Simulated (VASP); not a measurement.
Set up this calculation in VASP 6.6.1, as the native input.

| Property | Result |
| --- | --- |
| Task | single point |
| Functional | PBEsol |
| Potentials or basis | VASP PAW PBE potentials, release 64 (Mo_sv, S, C, H) |
| Cutoff | 520 eV |
| k mesh | 1 × 1 × 1 |
| Occupations | gaussian, width 0.03 eV |
| Spin | no spin polarisation |
| Dipole correction | no |
| Further INCAR settings | LREAL = Auto; ALGO = Normal; EDIFF = 1e-06; NBANDS = 259; NELMDL = -8 |

The structure of Mo8H3C3S16 lies in POSCAR:

```
Mo8H3C3S16
1.0
   12.6400000000      0.0000000000      0.0000000000
   -6.3200000000     10.9465611038      0.0000000000
    0.0000000000      0.0000000000     18.6300000000
Mo S C H
16 32 6 6
Direct
    0.0009032500      0.0004405800      0.2182415400
    0.0009123500      0.2505074200      0.2182441600
    0.0008268100      0.5004111000      0.2184897000
    0.0008303100      0.7504638200      0.2184889000
    0.2509162300      0.0005718900      0.2183407800
    0.2509076600      0.2504738900      0.2179266000
    0.2509197900      0.5003941600      0.2183242000
    0.2508578900      0.7504565200      0.2184838100
    0.5007908400      0.0004377200      0.2182439300
    0.5008277000      0.2504710800      0.2179316400
    0.5008286100      0.5004066900      0.2179132600
    0.5007913800      0.7504075100      0.2182272800
    0.7508630600      0.0004625500      0.2183249000
    0.7508519200      0.2505009000      0.2182472400
    0.7507174900      0.5003873300      0.2183341200
    0.7508490500      0.7504005200      0.2182324000
    0.1676714900      0.0841660300      0.3021191600
    0.1674678000      0.0835581100      0.1342282000
    0.1676937300      0.3335740000      0.3021113000
    0.1674674700      0.3339407700      0.1342210800
    0.1676330100      0.5836632800      0.3023718000
    0.1674698300      0.5838062000      0.1345678300
    0.1676191700      0.8340051000      0.3023809400
    0.1674719100      0.8337255000      0.1345708600
    0.4177415300      0.0841611500      0.3021228700
    0.4173534000      0.0835641900      0.1342300100
    0.4175315900      0.3338036600      0.3012626100
    0.4175255200      0.3337768600      0.1338445700
    0.4177570800      0.5836458600      0.3020974800
    0.4173529700      0.5838456600      0.1342082000
    0.4176358000      0.8338365900      0.3022877800
    0.4173301500      0.8337021700      0.1344086500
    0.6674478800      0.0838391100      0.3022035700
    0.6675184200      0.0837856400      0.1343860400
    0.6671368100      0.3335572100      0.3021196700
    0.6677368800      0.3339428800      0.1342304500
    0.6671290600      0.5836302100      0.3021063500
    0.6677435900      0.5838357700      0.1342135500
    0.6674477500      0.8336590300      0.3021885900
    0.6675296700      0.8338106900      0.1343744700
    0.9176469700      0.0838400700      0.3022029500
    0.9175196000      0.0837834100      0.1343832000
    0.9174513200      0.3336353000      0.3022978600
    0.9175958500      0.3339329400      0.1344194800
    0.9172855500      0.5836646700      0.3023762200
    0.9175787000      0.5838093000      0.1345750100
    0.9174324400      0.8338491400      0.3022916200
    0.9175993000      0.8337029900      0.1344108400
    0.4807635700      0.2696364700      0.4675365500
    0.3531421400      0.2064875900      0.4675008200
    0.2899248100      0.2709011700      0.4674900400
    0.3543909600      0.3985187600      0.4674666700
    0.4820224900      0.4616715100      0.4675033600
    0.5452263700      0.3972662300      0.4675112500
    0.5299954100      0.2192590700      0.4668043000
    0.3027955500      0.1068681900      0.4667741800
    0.1903177200      0.2214944500      0.4667240100
    0.3052162000      0.4489543900      0.4667278300
    0.5322371300      0.5612847300      0.4667615400
    0.6448380000      0.4465743500      0.4668023800
```

The input as run:

INCAR

```
SYSTEM = Mo8H3C3S16
PREC = Accurate ; ENCUT = 520
EDIFF = 1E-6 ; ISMEAR = 0
SIGMA = 0.03 ; LREAL = Auto
LASPH = .TRUE. ; NELM = 120
ALGO = Normal ; ISIF = 2
LWAVE = .FALSE. ; LCHARG = .FALSE.
GGA = PS ; NBANDS = 259
GGA_COMPAT = .FALSE. ; NELMDL = -8
```

KPOINTS

```
Automatic mesh
0
G
  1 1 1
  0 0 0
```

Potentials or basis: VASP PAW PBE potentials, release 64 (Mo_sv, S, C, H).

Run with:

```sh
$ cat potpaw_PBE.64/Mo_sv/POTCAR potpaw_PBE.64/S/POTCAR potpaw_PBE.64/C/POTCAR potpaw_PBE.64/H/POTCAR > POTCAR
$ mpirun -np 1 vasp_gam > vasp.out
```

It gave:

```yaml
Largest_force: 0.269 eV/Å
Band_gap_on_the_k_mesh: 2.21 eV
```

Caveat: the k points lie up to 0.57 Å⁻¹ apart; the PAW data sets were made with another functional, which shifts forces and pressure a little.

It took 66 min on 1 thread of Intel Xeon 8259CL (shared host), peak memory 2.1 GiB.
